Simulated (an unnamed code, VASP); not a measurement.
This is a calculation of TiRh for VASP 6.6.1.

INCAR

```
SYSTEM = TiRh
ALGO     = Normal         ! electronic algorithm
DIPOL    = 0.5 0.5 0.500
EDIFF    = 1E-6           ! SCF threshold, eV
ENCUT    = 400            ! plane-wave cutoff, eV
GGA      = PE             ! functional
GGA_COMPAT= .False.      
IDIPOL   = 3            
ISIF     = 2              ! what is computed and relaxed
ISMEAR   = -1             ! smearing method
LASPH    = .True.         ! aspherical terms in the spheres
LCHARG   = .True.         ! write CHGCAR
LDIPOL   = .True.       
LELF     = .True.         ! ELF
LREAL    = .False.        ! projectors in reciprocal space
LVACPOTAV= .True.       
LVHAR    = .True.       
LWAVE    = .False.        ! write WAVECAR
NBANDS   = 64             ! bands
NELM     = 120            ! most SCF steps
NELMDL   = -8           
PREC     = Accurate       ! precision mode
SIGMA    = 0.05           ! smearing width, eV
```

File KPOINTS:

```
k-points
0
Gamma
  9 9 1
  0 0 0
```

Contents of POSCAR:

```
TiRh
1.0
    2.9880000000      0.0000000000      0.0000000000
    0.0000000000      2.9880000000      0.0000000000
    0.0000000000      0.0000000000     26.7250000000
Ti Rh
4 4
Direct
    0.5000000000      0.5000000000      0.2806361085
    0.5000000000      0.5000000000      0.4059869036
    0.5000000000      0.5000000000      0.5313376988
    0.5000000000      0.5000000000      0.6566884939
    0.0000000000      0.0000000000      0.3433115061
    0.0000000000      0.0000000000      0.4686623012
    0.0000000000      0.0000000000      0.5940130964
    0.0000000000      0.0000000000      0.7193638915
```

Potentials or basis: VASP PAW PBE potentials, release 64 (Ti_sv, Rh_pv).

Launch:

```bash
$ cat potpaw_PBE.64/Ti_sv/POTCAR potpaw_PBE.64/Rh_pv/POTCAR > POTCAR
$ mpirun -np 1 vasp_std > vasp.out
```

Q: Set up the same calculation for the unnamed code. Potentials there: unnamed-code PAW.

A: As run (the cutoff follows the program's own potentials):

The input input.yaml:

```yaml
crystal:
  lattice:
    - [2.988, 0.0, 0.0]
    - [0.0, 2.988, 0.0]
    - [0.0, 0.0, 26.725]
  atoms:
    - { symbol: Ti, position: [0.5, 0.5, 0.2806361085] }
    - { symbol: Rh, position: [0.0, 0.0, 0.3433115061] }
    - { symbol: Ti, position: [0.5, 0.5, 0.4059869036] }
    - { symbol: Rh, position: [0.0, 0.0, 0.4686623012] }
    - { symbol: Ti, position: [0.5, 0.5, 0.5313376988] }
    - { symbol: Rh, position: [0.0, 0.0, 0.5940130964] }
    - { symbol: Ti, position: [0.5, 0.5, 0.6566884939] }
    - { symbol: Rh, position: [0.0, 0.0, 0.7193638915] }
hamiltonian:
  xc: pbe
  pseudopotentials: { kind: paw }
kpoints:
  mp_grid: { grid: [9, 9, 1] }
scf:
  occupations: { method: fermi_dirac, width: 0.05 }
output:
  forces: true
  eigenvalues: true
efield:
  axis: 3
  dipole_correction: true
  ramp_width: 0.04
```

Potentials or basis: unnamed-code PAW.

The run is started by

```console
$ dft run input.yaml --threads 4 --pin off --max-ram 11264MiB --backend cpu --events-out ev --progress --plain --runs-dir out
```

Both were run:

|  | VASP | unnamed code | unnamed code less VASP |
| --- | --- | --- | --- |
| gap on the k mesh at the Fermi level (eV) | none | none | - |
| rms of the force components (eV/Å) | 0.445 | 0.449 | +0.0035 |
| work function, face that differs most (eV) | 4.57 | 4.57 | +0.001 |

A gap of «none» marks a metal or a gap that the smearing closes. VASP's potentials hold 108 valence electrons a cell and the unnamed code's 116, so a difference there can come from the potentials and not from the codes.

Cost of the runs:

|  | VASP | unnamed code |
| --- | --- | --- |
| wall time | not given | 7.2 s |
| run on | 1 core | 4 threads |
| processor | Intel Xeon 8259CL | Arm Neoverse V1 |
| launch command | `mpirun -np 1 vasp_std > vasp.out` | `dft run input.yaml --threads 4 --pin off --max-ram 11264MiB --backend cpu --events-out ev --progress --plain --runs-dir out` |

Each time is that of a single run on a host shared with other jobs, which can slow it. A run may also have computed things that aren't shown. The unnamed code was a development build.
